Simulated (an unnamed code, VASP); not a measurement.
Sn: VASP beside the unnamed code

```xyz
2
Lattice="0.0000 3.2333 3.2333 3.2333 0.0000 3.2333 3.2333 3.2333 0.0000" Properties=species:S:1:pos:R:3 pbc="T T T"
Sn    4.8500    4.8500    4.8500
Sn    3.2333    3.2333    3.2333
```

Alike in both runs: task relaxation of cell and atoms; functional BLYP; k mesh 7 × 7 × 7; occupations fermi-dirac, width 0.05 eV; no spin polarisation.

|  | VASP | unnamed code |
| --- | --- | --- |
| version | VASP 6.6.1 | unnamed code |
| potentials or method | VASP PAW PBE potentials, release 64 (Sn_d), cutoff 600 eV | all-electron LAPW, scalar-relativistic |

VASP gave:

| Quantity | Value |
| --- | --- |
| relaxed volume (Å³/atom) | 39.51 |
| relaxed length of the cell vector where the two differ most in proportion (Å) | 4.817 |

Question: Estimate the unnamed code's values.

Answer: Relaxed volume (Å³/atom): 39.62; relaxed length of the cell vector where the two differ most in proportion (Å): 4.821.

VASP's potentials were made for PBE, not for BLYP. The unnamed code ran all-electron here, and VASP with PAW potentials.

Noted on VASP's run: the volume moved by over 15 %. Noted on the unnamed code's run: the volume moved by over 15 %.

Time and hardware:

|  | VASP | unnamed code |
| --- | --- | --- |
| wall time | not given | 24 s |
| run on | 1 core | 1 thread |
| processor | Intel Xeon 8259CL | Arm Neoverse V1 |
| launch command | `mpirun -np 1 vasp_std > vasp.out` | `dft run input.yaml --threads 1 --pin off --max-ram 3072MiB --backend cpu --events-out ev --progress --plain --runs-dir out` |

Each time is that of a single run on a host shared with other jobs, which can slow it. The unnamed code's time covers its whole relaxation, of 5 steps. The unnamed code was a development build. These times show the scale of the cost.
